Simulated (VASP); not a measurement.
# ZnSe2 (Ibam) in VASP: single point with PBE

Aim: the single point of ZnSe2 with PBE.

All numbers are computed with VASP 6.6.1; they aren't measurements. Logs are shortened: lines on timing, memory, paths and dates and some standing lists are left out, and cuts for length are marked.

## (1) The cell of the first run

The structure is orthorhombic, space group Ibam (No. 72). The conventional cell has a = 4.443 Å, b = 9.171 Å, c = 6.932 Å, α = 90.00°, β = 90.00°, γ = 90.00°. Within 3.3 Å of Zn (site symmetry 222) lie 4 Se at 2.52 Å. Se (site symmetry m) has 3 Se at 2.47 to 3.38 Å and 2 Zn at 2.52 Å within 3.4 Å.

## (2) Single point, PBE

INCAR

```
SYSTEM = ZnSe2
PREC = Accurate
ENCUT = 520
EDIFF = 1E-7
ISMEAR = 0
SIGMA = 0.02
LREAL = .FALSE.
LASPH = .TRUE.
NELM = 100
ALGO = Normal
ISIF = 2
LWAVE = .FALSE.
LCHARG = .FALSE.
GGA = PE
NBANDS = 33
```

KPOINTS

```
Automatic mesh
0
G
  8 8 8
  0 0 0
```

POSCAR

```
ZnSe2
1.0
   -2.2213720368      4.5853985349      3.4657767176
    2.2213720368     -4.5853985349      3.4657767176
    2.2213720368      4.5853985349     -3.4657767176
Zn Se
2 4
Direct
    0.2500000000      0.2500000000      0.0000000000
    0.7500000000      0.7500000000      0.0000000000
    0.8888947303      0.6580143807      0.5469091109
    0.1111052697      0.3419856193      0.4530908891
    0.3888947303      0.8419856193      0.2308803496
    0.6111052697      0.1580143807      0.7691196504
```

Potentials or basis: VASP PAW PBE potentials, release 64 (Zn, Se).

The run is started by

```bash
cat potpaw_PBE.64/Zn/POTCAR potpaw_PBE.64/Se/POTCAR > POTCAR
mpirun -np 1 vasp_std > vasp.out
```

OUTCAR:

```text
SYSTEM = ZnSe2
   PREC = Accurate
   ENCUT = 520
   EDIFF = 1E-7
   ISMEAR = 0
   LREAL = .FALSE.
   LASPH = .TRUE.
   NELM = 100
   ISIF = 2
   GGA = PE

 ion  position               nearest neighbor table
   1  0.250  0.250  0.000-   6 2.52   5 2.52   3 2.52   4 2.52
   2  0.750  0.750  0.000-   5 2.52   6 2.52   4 2.52   3 2.52
   3  0.889  0.658  0.547-   4 2.47   1 2.52   2 2.52
   4  0.111  0.342  0.453-   3 2.47   2 2.52   1 2.52
   5  0.389  0.842  0.231-   6 2.47   2 2.52   1 2.52
   6  0.611  0.158  0.769-   5 2.47   1 2.52   2 2.52

  LATTYP: Found a body centered orthorhombic cell.
 ALAT       =     4.4427440736
 B/A-ratio  =     1.5601964282
 C/A-ratio  =     2.0642190767

  Lattice vectors:

 A1 = (   2.2213720368,  -4.5853985349,  -3.4657767176)
 A2 = (  -2.2213720368,  -4.5853985349,   3.4657767176)
 A3 = (  -2.2213720368,   4.5853985349,  -3.4657767176)

Analysis of symmetry for initial positions (statically):
=====================================================================
 Subroutine PRICEL returns:
 Original cell was already a primitive cell.

 Routine SETGRP: Setting up the symmetry group for a
 body centered orthorhombic supercell.

 Subroutine GETGRP returns: Found  8 space group operations
 (whereof  4 operations were pure point group operations)
 out of a pool of  8 trial point group operations.

The static configuration has the point symmetry C_2h.
 The point group associated with its full space group is D_2h.

Analysis of symmetry for dynamics (positions and initial velocities):
=====================================================================
 Subroutine PRICEL returns:
 Original cell was already a primitive cell.

 Routine SETGRP: Setting up the symmetry group for a
 body centered orthorhombic supercell.

 Subroutine GETGRP returns: Found  8 space group operations
 (whereof  4 operations were pure point group operations)
 out of a pool of  8 trial point group operations.

The dynamic configuration has the point symmetry C_2h.
 The point group associated with its full space group is D_2h.

 Subroutine INISYM returns: Found  8 space group operations
 (whereof  4 operations are pure point group operations),
 and found     1 'primitive' translations

----------------------------------------------------------------------------------------

                                     Primitive cell

  volume of cell :     141.2079

  direct lattice vectors                    reciprocal lattice vectors
    -2.221372037  4.585398535  3.465776718     0.000000000  0.109041776  0.144267805
     2.221372037 -4.585398535  3.465776718     0.225086114  0.000000000  0.144267805
     2.221372037  4.585398535 -3.465776718     0.225086114  0.109041776  0.000000000

  length of vectors
     6.162141000  6.162141000  6.162141000     0.180840561  0.267351750  0.250107712

  position of ions in fractional coordinates (direct lattice)
     0.250000000  0.250000000  0.000000000
     0.750000000  0.750000000  0.000000000
     0.888894730  0.658014381  0.546909111
     0.111105270  0.341985619  0.453090889
     0.388894730  0.841985619  0.230880350
     0.611105270  0.158014381  0.769119650

  ion indices of the primitive-cell ions
   primitive index   ion index
                 1           1
                 2           2
                 3           3
                 4           4
                 5           5
                 6           6

----------------------------------------------------------------------------------------

 KPOINTS: Automatic mesh

Automatic generation of k-mesh.
 Grid dimensions read from file:
 generate k-points for:    8    8    8

 Generating k-lattice:

  Cartesian coordinates                     Fractional coordinates (reciprocal lattice)
     0.000000000  0.013630222  0.018033476     0.125000000  0.000000000  0.000000000
     0.028135764  0.000000000  0.018033476     0.000000000  0.125000000  0.000000000
     0.028135764  0.013630222  0.000000000     0.000000000  0.000000000  0.125000000

  Length of vectors
     0.022605070  0.033418969  0.031263464

  Shift w.r.t. Gamma in fractional coordinates (k-lattice)
     0.000000000  0.000000000  0.000000000

 Subroutine IBZKPT returns following result:
 ===========================================

 Found     95 irreducible k-points:

 Following reciprocal coordinates:
            Coordinates               Weight
  0.000000  0.000000  0.000000      1.000000
  0.125000  0.000000  0.000000      4.000000
  0.250000  0.000000  0.000000      4.000000
  0.375000  0.000000  0.000000      4.000000
  0.500000  0.000000  0.000000      2.000000
  0.000000  0.125000 -0.000000      4.000000
[... 16 lines left out ...]
  0.125000  0.375000 -0.000000      8.000000
  0.250000  0.375000  0.000000      8.000000
 [... further k-points ...]
   k-points           NKPTS =     95   k-points in BZ     NKDIM =     95   number of bands    NBANDS=     33
   number of dos      NEDOS =    301   number of ions     NIONS =      6
   total plane-waves  NPLWV = 110592
   dimension x,y,z NGX =    48 NGY =   48 NGZ =   48
   dimension x,y,z NGXF=    96 NGYF=   96 NGZF=   96
   ions per type =               2   4
   NGX,Y,Z   is equivalent  to a cutoff of  12.95, 12.95, 12.95 a.u.
   NGXF,Y,Z  is equivalent  to a cutoff of  25.90, 25.90, 25.90 a.u.
 SYSTEM =  ZnSe2
   PREC   = accura    normal or accurate (medium, high low for compatibility)
   ISTART =      0    job   : 0-new  1-cont  2-samecut
   ICHARG =      2    charge: 1-file 2-atom 10-const
   ISPIN  =      1    spin polarized calculation?
   LNONCOLLINEAR =      F non collinear calculations
   LSORBIT =      F    spin-orbit coupling
   LASPH  =      T    aspherical Exc in radial PAW
   ENCUT  =  520.0 eV  38.22 Ry    6.18 a.u.  11.46 11.46 11.46*2*pi/ulx,y,z
   NELM   =    100;   NELMIN=  2; NELMDL= -5     # of ELM steps
   EDIFF  = 0.1E-06   stopping-criterion for ELM
   LREAL  =      F    real-space projection
   EDIFFG = 0.1E-05   stopping-criterion for IOM
   NSW    =      0    number of steps for IOM
   IBRION =     -1    ionic relax: 0-MD 1-quasi-New 2-CG
   NFREE  =      0    steps in history (QN), initial steepest desc. (CG)
   ISIF   =      2    stress and relaxation
   ISYM   =      2    0-nonsym 1-usesym 2-fastsym
   POTIM  = 0.5000    time-step for ionic-motion
   TEBEG  =    0.0;   TEEND  =   0.0 temperature during run
   PSTRESS=    0.0 pullay stress
   NELECT =      48.0000    total number of electrons
   NUPDOWN=      -1.0000    fix difference up-down
   EMIN   =  10.00;   EMAX   =-10.00  energy-range for DOS
   EFERMI =   0.00;   METHOD = LEGACY
   ISMEAR =     0;   SIGMA  =   0.02  broadening in eV -4-tet -1-fermi 0-gaus
   EFERMI_NEDOS =   21; number of points for ismear=-14 and -15
   IALGO  =     38    algorithm
   IMIX   =      4    mixing-type and parameters
     AMIX     =   0.40;   BMIX     =  1.00
     AMIX_MAG =   1.60;   BMIX_MAG =  1.00
  volume/ion in A,a.u.               =      23.53       158.82
  Fermi-wavevector in a.u.,A,eV,Ry     =   1.142533  2.159075 17.760810  1.305383
  Thomas-Fermi vector in A             =   2.279231
   LORBIT       =      0    0 simple, 1 ext, 2 COOP (PROOUT), +10 PAW based schemes
   GGA     = PE    functional components
   LHFCALC =     F    Hartree Fock is set to
   AEXX    =    0.0000 exact exchange contribution
   IVDW    =     0    specifies the selected vdW correction
   LEPSILON=     F    determine dielectric tensor
   LRPA    =     F    only Hartree local field effects (RPA)
 non-spin polarized calculation
 Gauss-broadening in eV      SIGMA  =   0.02
  energy-cutoff  :      520.00
  volume of cell :      141.21
 maximum number of plane-waves:      3825
 NGX is ok and might be reduce to    48
   NGX = 23   NGY = 23   NGZ = 23

 number of electron      47.9999990 magnetization

 Free energy of the ion-electron system (eV)
  ---------------------------------------------------
  ext. energy  EPLUGINS =         0.00000000
  ---------------------------------------------------
  free energy    TOTEN  =       -18.36332256 eV

  energy without entropy =      -18.36332256  energy(sigma->0) =      -18.36332256

 E-fermi :   2.4510     XC(G=0):  -9.3944

 val. band max:        2.3638521568   @ k =   0.5000   0.5000   0.0000
 cond. band min:       3.2180715032   @ k =   0.3750  -0.3750   0.3750
 fundamental gap:      0.8542193464
 Fermi energy:         2.4509864119

 k-point     1 :       0.0000    0.0000    0.0000
  band No.  band energies     occupation
      1     -12.1476      2.00000
      2     -11.1003      2.00000
      3      -9.3143      2.00000
      4      -8.7919      2.00000
      5      -4.3149      2.00000
      6      -4.2450      2.00000
[... 25 lines left out ...]
     32       9.7295      0.00000
     33       9.8971      0.00000

 k-point     2 :       0.1250    0.0000    0.0000
  band No.  band energies     occupation
      1     -12.1127      2.00000
      2     -11.1464      2.00000
      3      -9.2990      2.00000
      4      -8.8176      2.00000
      5      -4.3038      2.00000
      6      -4.2564      2.00000
[... 25 lines left out ...]
     32       9.5663      0.00000
     33       9.7695      0.00000

 k-point     3 :       0.2500    0.0000    0.0000
  band No.  band energies     occupation
      1     -12.0118      2.00000
      2     -11.2744      2.00000
      3      -9.2539      2.00000
      4      -8.8876      2.00000
      5      -4.2762      2.00000
      6      -4.2685      2.00000
[... 25 lines left out ...]
     32       8.7722      0.00000
     33       9.3617      0.00000

 k-point     4 :       0.3750    0.0000    0.0000
  band No.  band energies     occupation
      1     -11.8554      2.00000
      2     -11.4574      2.00000
      3      -9.1817      2.00000
      4      -8.9846      2.00000
      5      -4.2688      2.00000
      6      -4.2612      2.00000
[... 673 lines left out ...]
     32       9.5853      0.00000
     33      10.3244      0.00000

 k-point    23 :       0.1250    0.3750   -0.0000
  band No.  band energies     occupation
      1     -11.4456      2.00000
      2     -11.2723      2.00000
      3      -9.4879      2.00000
      4      -9.2712      2.00000
      5      -4.2961      2.00000
      6      -4.2506      2.00000
[... 25 lines left out ...]
     32       9.1464      0.00000
     33      10.2792      0.00000

 k-point    24 :       0.2500    0.3750    0.0000
  band No.  band energies     occupation
      1     -11.3761      2.00000
      2     -11.3351      2.00000
      3      -9.4587      2.00000
      4      -9.3211      2.00000
      5      -4.2735      2.00000
      6      -4.2696      2.00000
[... 25 lines left out ...]
     32       9.2787      0.00000
     33      10.1330      0.00000

 [... further k-points ...]

------------------------ aborting loop because EDIFF is reached ----------------------------------------

  FORCE on cell =-STRESS in cart. coord.  units (eV):
  Direction    XX          YY          ZZ          XY          YZ          ZX
  --------------------------------------------------------------------------------------
  -------------------------------------------------------------------------------------
  Total        0.1576657      0.1183661      0.1643399      0.0000000      0.0000000      0.0000000
  in kB        1.7889119      1.3430087      1.8646387      0.0000000      0.0000000      0.0000000
  external PRESSURE =       1.6655198 kB  Pullay stress =       0.0000000 kB

 VOLUME and BASIS-vectors are now :
 -----------------------------------------------------------------------------
  energy-cutoff  :      520.00
  volume of cell :      141.21
      direct lattice vectors                 reciprocal lattice vectors
    -2.221372037  4.585398535  3.465776718     0.000000000  0.109041776  0.144267805
     2.221372037 -4.585398535  3.465776718     0.225086114  0.000000000  0.144267805
     2.221372037  4.585398535 -3.465776718     0.225086114  0.109041776  0.000000000

 POSITION                                       TOTAL-FORCE (eV/Angst)
 -----------------------------------------------------------------------------------
      0.00000      0.00000      1.73289         0.000000     -0.000000     -0.000000
      0.00000      0.00000      5.19867        -0.000000     -0.000000     -0.000000
      0.70202      3.56647      3.46578        -0.010229     -0.027383     -0.000000
      1.51935      1.01892     -0.00000         0.010229      0.027383      0.000000
      1.51935     -1.01892      3.46578         0.010229     -0.027383      0.000000
      0.70202      5.60432      0.00000        -0.010229      0.027383     -0.000000
 -----------------------------------------------------------------------------------
    total drift:                               -0.000000      0.000000      0.000000

  FREE ENERGIE OF THE ION-ELECTRON SYSTEM (eV)
  ---------------------------------------------------
  free  energy   TOTEN  =       -18.3633225569 eV

  energy  without entropy=      -18.3633225569  energy(sigma->0) =      -18.36332256
```

Wall time 12 min (1 thread of Intel Xeon 6975P-C (Granite Rapids), shared host); peak memory 0.56 GiB.

What came out:

```yaml
Free_energy: -18.3633 eV
Pressure: 0.2 GPa
Largest_force: 0.029 eV/Å
Band_gap_on_the_k_mesh: 0.85 eV (least direct gap 1.33 eV)
```

Forces on the atoms (eV/Å):
```
Zn   0.000  0.000  0.000
Zn   0.000  0.000  0.000
Se  -0.010 -0.027  0.000
Se   0.010  0.027  0.000
Se   0.010 -0.027  0.000
Se  -0.010  0.027  0.000
```

Levels at points of the mesh, in eV from the valence-band top:
| k point | band 22 | band 23 | band 24 | band 25 | band 26 | band 27 |
| --- | --- | --- | --- | --- | --- | --- |
| (0.00, 0.00, 0.00) | -1.84 | -1.56 | -0.86 | 2.04 | 2.36 | 2.46 |
| (0.50, 0.00, 0.00) | -1.94 | -0.78 | -0.78 | 1.50 | 1.50 | 4.19 |
| (0.00, 0.50, 0.00) | -1.57 | -1.07 | -1.07 | 2.50 | 2.50 | 2.60 |
| (0.50, 0.50, 0.00) | -1.22 | -0.28 | 0.00 | 1.73 | 2.07 | 3.97 |
| (0.50, 0.50, 0.50) | -1.29 | -1.09 | -0.83 | 1.05 | 2.08 | 2.96 |

A k mesh can miss the band edges.
